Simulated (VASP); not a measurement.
# LiH3O2 (C2/m) in VASP: electric field gradients with r2SCAN

Aim: the electric field gradients of LiH3O2 with r2SCAN.

Program: VASP 6.6.1. These are calculated values, not measurements. Logs are shortened: lines on timing, memory, paths and dates and some standing lists are left out, and cuts for length are marked.

### Step 1. The cell of the first run

The structure is monoclinic, space group C2/m (No. 12). The conventional cell has a = 7.415 Å, b = 8.305 Å, c = 3.195 Å, α = 90.00°, β = 110.11°, γ = 90.00°. Within 2.6 Å of Li (site symmetry 2) lie 4 O at 1.97 to 1.98 Å and 4 H at 2.38 to 2.43 Å and 1 Li at 2.55 Å. H (site symmetry m) has 1 O at 0.98 Å within 1.3 Å. Within 1.4 Å of H (site symmetry 1) lie 1 O at 1.02 Å. Within 1.3 Å of O (site symmetry m) lie 1 H at 0.98 Å. Within 1.4 Å of O (site symmetry 2) lie 2 H at 1.02 Å.

### Step 2. Electric field gradients, r2SCAN

The input, POSCAR:

```
LiH3O2
1.0
    3.7076500000     -4.1527000000      0.0000000000
    3.7076500000      4.1527000000      0.0000000000
   -1.0983600000      0.0000000000      3.0002700000
Li H O
2 6 4
Direct
    0.6533332788      0.3466667212      0.5000000000
    0.3466667212      0.6533332788      0.5000000000
    0.2622443233      0.2622443233      0.6664436583
    0.7377556767      0.7377556767      0.3335563417
    0.9811373116      0.2444744643      0.1366770058
    0.7555255357      0.0188626884      0.8633229942
    0.0188626884      0.7555255357      0.8633229942
    0.2444744643      0.9811373116      0.1366770058
    0.2841673939      0.2841673939      0.3825303160
    0.7158326061      0.7158326061      0.6174696840
    0.7928096125      0.2071903875      0.0000000000
    0.2071903875      0.7928096125      0.0000000000
```

The input, INCAR.step1:

```
ALGO = Normal
EDIFF = 1E-4
ENCUT = 520
GGA = PE
ISMEAR = -1
LASPH = True
LCHARG = False
LREAL = False
LWAVE = True
NBANDS = 30
NELM = 100
PREC = Accurate
SIGMA = 0.02
```

The input, INCAR.step2:

```
ALGO = Normal
EDIFF = 1E-8
ENCUT = 520
ISIF = 2
ISMEAR = -1
ISTART = 1
LASPH = True
LCHARG = False
LEFG = True
LMIXTAU = True
LREAL = False
LWAVE = False
METAGGA = R2SCAN
NBANDS = 30
NELM = 100
PREC = Accurate
SIGMA = 0.02
```

The input, KPOINTS:

```
k-points
0
Gamma
  4 4 7
```

Potentials or basis: VASP PAW PBE potentials, release 64 (Li_sv, H, O).

The run is started by

```sh
$ cat potpaw_PBE.64/Li_sv/POTCAR potpaw_PBE.64/H/POTCAR potpaw_PBE.64/O/POTCAR > POTCAR
$ cp INCAR.step1 INCAR
$ mpirun -np 1 vasp_std > vasp.out
$ cp INCAR.step2 INCAR
$ mpirun -np 1 vasp_std > vasp.out
```

OUTCAR:

```text
EDIFF = 1E-8
   ENCUT = 520
   ISIF = 2
   ISMEAR = -1
   ISTART = 1
   LASPH = True
   LREAL = False
   METAGGA = R2SCAN
   NELM = 100
   PREC = Accurate

 ion  position               nearest neighbor table
   1  0.653  0.347  0.500-  11 1.97  11 1.97   9 1.98  10 1.98   2 2.55
   2  0.347  0.653  0.500-  12 1.97  12 1.97   9 1.98  10 1.98   1 2.55
   3  0.262  0.262  0.666-   9 0.98
   4  0.738  0.738  0.334-  10 0.98
   5  0.981  0.244  0.137-  11 1.02
   6  0.756  0.019  0.863-  11 1.02
   7  0.019  0.756  0.863-  12 1.02
   8  0.244  0.981  0.137-  12 1.02
   9  0.284  0.284  0.383-   3 0.98   2 1.98   1 1.98
  10  0.716  0.716  0.617-   4 0.98   2 1.98   1 1.98
  11  0.793  0.207  0.000-   5 1.02   6 1.02   1 1.97   1 1.97
  12  0.207  0.793  0.000-   7 1.02   8 1.02   2 1.97   2 1.97

  LATTYP: Found a base centered monoclinic cell.
 ALAT       =     7.4153000000
 B/A-ratio  =     1.1200356021
 C/A-ratio  =     0.4308656963
 COS(beta)  =    -0.3437748203

  Lattice vectors:

 A1 = (   3.7076500000,  -4.1527000000,   0.0000000000)
 A2 = (   3.7076500000,   4.1527000000,   0.0000000000)
 A3 = (  -1.0983600000,   0.0000000000,   3.0002700000)

Analysis of symmetry for initial positions (statically):
=====================================================================
 Subroutine PRICEL returns:
 Original cell was already a primitive cell.

 Routine SETGRP: Setting up the symmetry group for a
 base centered monoclinic supercell.

 Subroutine GETGRP returns: Found  4 space group operations
 (whereof  4 operations were pure point group operations)
 out of a pool of  4 trial point group operations.

The static configuration has the point symmetry C_2h.

Analysis of symmetry for dynamics (positions and initial velocities):
=====================================================================
 Subroutine PRICEL returns:
 Original cell was already a primitive cell.

 Routine SETGRP: Setting up the symmetry group for a
 base centered monoclinic supercell.

 Subroutine GETGRP returns: Found  4 space group operations
 (whereof  4 operations were pure point group operations)
 out of a pool of  4 trial point group operations.

The dynamic configuration has the point symmetry C_2h.

 Subroutine INISYM returns: Found  4 space group operations
 (whereof  4 operations are pure point group operations),
 and found     1 'primitive' translations

----------------------------------------------------------------------------------------

                                     Primitive cell

  volume of cell :      92.3889

  direct lattice vectors                    reciprocal lattice vectors
     3.707650000 -4.152700000  0.000000000     0.134856311 -0.120403593  0.049369149
     3.707650000  4.152700000  0.000000000     0.134856311  0.120403593  0.049369149
    -1.098360000  0.000000000  3.000270000     0.000000000  0.000000000  0.333303336

  length of vectors
     5.567008695  5.567008695  3.194998398     0.187404809  0.187404809  0.333303336

  position of ions in fractional coordinates (direct lattice)
     0.653333279  0.346666721  0.500000000
     0.346666721  0.653333279  0.500000000
     0.262244323  0.262244323  0.666443658
     0.737755677  0.737755677  0.333556342
     0.981137312  0.244474464  0.136677006
     0.755525536  0.018862688  0.863322994
     0.018862688  0.755525536  0.863322994
     0.244474464  0.981137312  0.136677006
     0.284167394  0.284167394  0.382530316
     0.715832606  0.715832606  0.617469684
     0.792809613  0.207190387  0.000000000
     0.207190387  0.792809613  0.000000000

  ion indices of the primitive-cell ions
   primitive index   ion index
                 1           1
                 2           2
                 3           3
                 4           4
                 5           5
                 6           6
                 7           7
                 8           8
                 9           9
                10          10
[... 91 lines left out ...]
   IALGO  =     38    algorithm
   IMIX   =      4    mixing-type and parameters
     AMIX     =   0.40;   BMIX     =  1.00
     AMIX_MAG =   1.60;   BMIX_MAG =  1.00
  volume/ion in A,a.u.               =       7.70        51.96
  Fermi-wavevector in a.u.,A,eV,Ry     =   1.195737  2.259616 19.453444  1.429788
  Thomas-Fermi vector in A             =   2.331695
   LORBIT       =      0    0 simple, 1 ext, 2 COOP (PROOUT), +10 PAW based schemes
   METAGGA = R2SCAN    functional components
   LHFCALC =     F    Hartree Fock is set to
   AEXX    =    0.0000 exact exchange contribution
   IVDW    =     0    specifies the selected vdW correction
   LEPSILON=     F    determine dielectric tensor
   LRPA    =     F    only Hartree local field effects (RPA)
 non-spin polarized calculation
  energy-cutoff  :      520.00
  volume of cell :       92.39
 maximum number of plane-waves:      2509
 NGX is ok and might be reduce to    42
   NGX = 21   NGY = 21   NGZ = 11

 number of electron      36.0000014 magnetization

 Free energy of the ion-electron system (eV)
  ---------------------------------------------------
  ext. energy  EPLUGINS =         0.00000000
  ---------------------------------------------------
  free energy    TOTEN  =       -65.84591592 eV

  energy without entropy =      -65.84591592  energy(sigma->0) =      -65.84591592

 E-fermi :  -1.2794     XC(G=0):  -9.0615

 val. band max:       -1.7912982600   @ k =   0.5000   0.5000   0.4286
 cond. band min:       3.5828946897   @ k =   0.0000   0.0000   0.0000
 fundamental gap:      5.3741929497
 Fermi energy:        -1.2794358274

 k-point     1 :       0.0000    0.0000    0.0000
  band No.  band energies     occupation
      1     -45.0071      2.00000
      2     -44.9830      2.00000
      3     -21.6137      2.00000
      4     -21.2385      2.00000
      5     -19.7820      2.00000
      6     -19.5772      2.00000
[... 781 lines left out ...]
     29      13.2119      0.00000
     30      13.4119      0.00000

 [... further k-points ...]
[... 5 lines left out ...]
  --------------------------------------------------------------------------------------
  -------------------------------------------------------------------------------------
  Total       -1.5170979     -1.5362034     -1.3501597      0.0000000      0.0000000     -0.2427820
  in kB      -26.3090145    -26.6403354    -23.4140264      0.0000000      0.0000000     -4.2102449
  external PRESSURE =     -25.4544587 kB  Pullay stress =       0.0000000 kB

 VOLUME and BASIS-vectors are now :
 -----------------------------------------------------------------------------
  energy-cutoff  :      520.00
  volume of cell :       92.39
      direct lattice vectors                 reciprocal lattice vectors
     3.707650000 -4.152700000  0.000000000     0.134856311 -0.120403593  0.049369149
     3.707650000  4.152700000  0.000000000     0.134856311  0.120403593  0.049369149
    -1.098360000  0.000000000  3.000270000     0.000000000  0.000000000  0.333303336

 POSITION                                       TOTAL-FORCE (eV/Angst)
 -----------------------------------------------------------------------------------
      3.15847     -1.27349      1.50013         0.000000     -0.019364      0.000000
      3.15847      1.27349      1.50013         0.000000      0.019364      0.000000
      1.21263      0.00000      1.99951         0.107251      0.000000     -0.171481
      5.10431      0.00000      1.00076        -0.107251      0.000000      0.171481
      4.39402     -3.05914      0.41007        -0.169921      0.184332     -0.102906
      1.92292     -3.05914      2.59020         0.169921      0.184332      0.102906
      1.92292      3.05914      2.59020         0.169921     -0.184332      0.102906
      4.39402      3.05914      0.41007        -0.169921     -0.184332     -0.102906
      1.68703      0.00000      1.14769        -0.109310      0.000000      0.186444
      4.62991      0.00000      1.85258         0.109310      0.000000     -0.186444
      3.70765     -2.43190      0.00000         0.000000     -0.400625      0.000000
      3.70765      2.43190      0.00000         0.000000      0.400625      0.000000
 -----------------------------------------------------------------------------------
    total drift:                                0.000000      0.000000     -0.000000

  FREE ENERGIE OF THE ION-ELECTRON SYSTEM (eV)
  ---------------------------------------------------
  free  energy   TOTEN  =       -65.8459159153 eV

  energy  without entropy=      -65.8459159153  energy(sigma->0) =      -65.84591592

 Electric field gradients (V/A^2)
---------------------------------------------------------------------
 ion       V_xx      V_yy      V_zz      V_xy      V_xz      V_yz
---------------------------------------------------------------------
   1      -0.031    -0.235     0.266     0.000    -0.102     0.000
   2      -0.031    -0.235     0.266    -0.000    -0.102     0.000
   3      -5.631   -20.798    26.430    -0.000   -26.410     0.000
   4      -5.631   -20.798    26.430     0.000   -26.410     0.000
   5       5.112     1.585    -6.697   -13.668    10.729    -7.884
   6       5.112     1.585    -6.697    13.668    10.729     7.884
   7       5.112     1.585    -6.697   -13.668    10.729    -7.884
   8       5.112     1.585    -6.697    13.668    10.729     7.884
   9     -24.125   -64.458    88.584     0.000   -78.237    -0.000
  10     -24.125   -64.458    88.584     0.000   -78.237     0.000
  11      47.517     9.660   -57.176    -0.000    92.726    -0.000
  12      47.517     9.660   -57.176    -0.000    92.726    -0.000
---------------------------------------------------------------------

 Electric field gradients after diagonalization (V/A^2)
 (convention: |V_zz| > |V_xx| > |V_yy|)
----------------------------------------------------------------------
 ion       V_xx      V_yy      V_zz     asymmetry (V_yy - V_xx)/ V_zz
----------------------------------------------------------------------
   1      -0.235    -0.063     0.298       0.576
   2      -0.235    -0.063     0.298       0.576
   3     -20.798   -20.495    41.293       0.007
   4     -20.798   -20.495    41.293       0.007
   5     -13.045   -10.006    23.051       0.132
   6     -13.045   -10.006    23.051       0.132
   7     -13.045   -10.006    23.051       0.132
   8     -13.045   -10.006    23.051       0.132
   9     -64.458   -64.191   128.649       0.002
  10     -64.458   -64.191   128.649       0.002
  11     101.652     9.660  -111.312       0.826
  12     101.652     9.660  -111.312       0.826
----------------------------------------------------------------------

           NMR quadrupolar parameters

 Cq : quadrupolar parameter    Cq=e*Q*V_zz/h
 eta: asymmetry parameters     (V_yy - V_xx)/ V_zz
 Q  : nuclear electric quadrupole moment in mb (millibarn)
----------------------------------------------------------------------
 ion       Cq(MHz)       eta       Q (mb)
----------------------------------------------------------------------
   1       0.001       0.576       1.000
   2       0.001       0.576       1.000
   3       0.100       0.007       1.000
   4       0.100       0.007       1.000
   5       0.056       0.132       1.000
   6       0.056       0.132       1.000
   7       0.056       0.132       1.000
   8       0.056       0.132       1.000
   9       0.311       0.002       1.000
  10       0.311       0.002       1.000
  11      -0.269       0.826       1.000
  12      -0.269       0.826       1.000
----------------------------------------------------------------------
```

Run time: 12 min. Hardware: 1 thread of AMD EPYC 7R43 (Zen 3), shared host; peak memory 0.22 GiB.

What came out:

- Free energy: -65.8459 eV
- Largest force: 0.401 eV/Å
- Band gap on the k mesh: 5.37 eV, indirect (least direct gap 5.53 eV)

Forces in eV/Å, atoms in the order of the input:
```
Li   0.000 -0.019  0.000
Li   0.000  0.019  0.000
H    0.107  0.000 -0.171
H   -0.107  0.000  0.171
H   -0.170  0.184 -0.103
H    0.170  0.184  0.103
H    0.170 -0.184  0.103
H   -0.170 -0.184 -0.103
O   -0.109  0.000  0.186
O    0.109  0.000 -0.186
O    0.000 -0.401  0.000
O    0.000  0.401  0.000
```

Electric field gradients, principal values (V/Å²):
```
atom    least   middle  greatest (by size)
1 Li   -0.063   -0.235               0.298
2 Li   -0.063   -0.235               0.298
 3 H  -20.495  -20.798              41.293
 4 H  -20.495  -20.798              41.293
 5 H  -10.006  -13.045              23.051
 6 H  -10.006  -13.045              23.051
 7 H  -10.006  -13.045              23.051
 8 H  -10.006  -13.045              23.051
 9 O  -64.191  -64.458             128.649
10 O  -64.191  -64.458             128.649
11 O    9.660  101.652            -111.312
12 O    9.660  101.652            -111.312
```

Caveat: the cutoff is under 1.25 times the usual one of these potentials, so pressure, stress and relaxed cells hold a basis-set (Pulay) error; without QUAD_EFG the Cq values of the log hold for a quadrupole moment of 1 mb, not for the nuclei; the PAW data sets were made with another functional, which shifts forces and pressure a little. A k mesh can miss the band edges.
